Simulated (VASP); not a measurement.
Wanted: the native input for a VASP 6.6.1 run.

* Task: single point
* Functional: PBE
* Potentials or basis: VASP PAW PBE potentials, release 64 (Li_sv, Zn, Ga_d, C, N)
* Cutoff: 520 eV
* k mesh: 4 × 4 × 4
* Occupations: gaussian, width 0.02 eV
* Spin: no spin polarisation
* Dipole correction: no
* Further INCAR settings: LREAL = Auto; ALGO = Normal; EDIFF = 1e-07; NBANDS = 54

The structure of LiZnGaC6N6 lies in POSCAR:

```
LiZnGaC6N6
1.0
    0.0000000000      5.4271703946      5.4271703946
    5.4271703946      0.0000000000      5.4271703946
    5.4271703946      5.4271703946      0.0000000000
Li Zn Ga C N
1 1 1 6 6
Direct
    0.2500000000      0.2500000000      0.2500000000
    0.0000000000      0.0000000000      0.0000000000
    0.5000000000      0.5000000000      0.5000000000
    0.7952286749      0.2047713251      0.2047713251
    0.7952286749      0.2047713251      0.7952286749
    0.7952286749      0.7952286749      0.2047713251
    0.2047713251      0.7952286749      0.7952286749
    0.2047713251      0.7952286749      0.2047713251
    0.2047713251      0.2047713251      0.7952286749
    0.6875680371      0.3124319629      0.3124319629
    0.6875680371      0.3124319629      0.6875680371
    0.6875680371      0.6875680371      0.3124319629
    0.3124319629      0.6875680371      0.6875680371
    0.3124319629      0.6875680371      0.3124319629
    0.3124319629      0.3124319629      0.6875680371
```

One way to write it, as run:

INCAR

```
PREC = Accurate
ENCUT = 520
EDIFF = 1E-7
ISMEAR = 0
SIGMA = 0.02
LREAL = Auto
LASPH = T
NELM = 60
ALGO = Normal
ISIF = 2
LWAVE = F
LCHARG = T
GGA = PE
LELF = T
LVHAR = T
NBANDS = 54
```

KPOINTS

```
Automatic mesh
0
Gamma
  4 4 4
```

Potentials or basis: VASP PAW PBE potentials, release 64 (Li_sv, Zn, Ga_d, C, N).

Launch:

```bash
$ cat potpaw_PBE.64/Li_sv/POTCAR potpaw_PBE.64/Zn/POTCAR potpaw_PBE.64/Ga_d/POTCAR potpaw_PBE.64/C/POTCAR potpaw_PBE.64/N/POTCAR > POTCAR
$ mpirun -np 1 vasp_std > vasp.out
```

Results of the run:

```
Largest force          : 0.393 eV/Å
Band gap on the k mesh : 3.27 eV (least direct gap 3.28 eV)
```

It took 4.1 min on 1 thread of Intel(R) Xeon(R) Platinum 8488C (Sapphire Rapids), with other jobs on the host, peak memory 0.54 GiB.
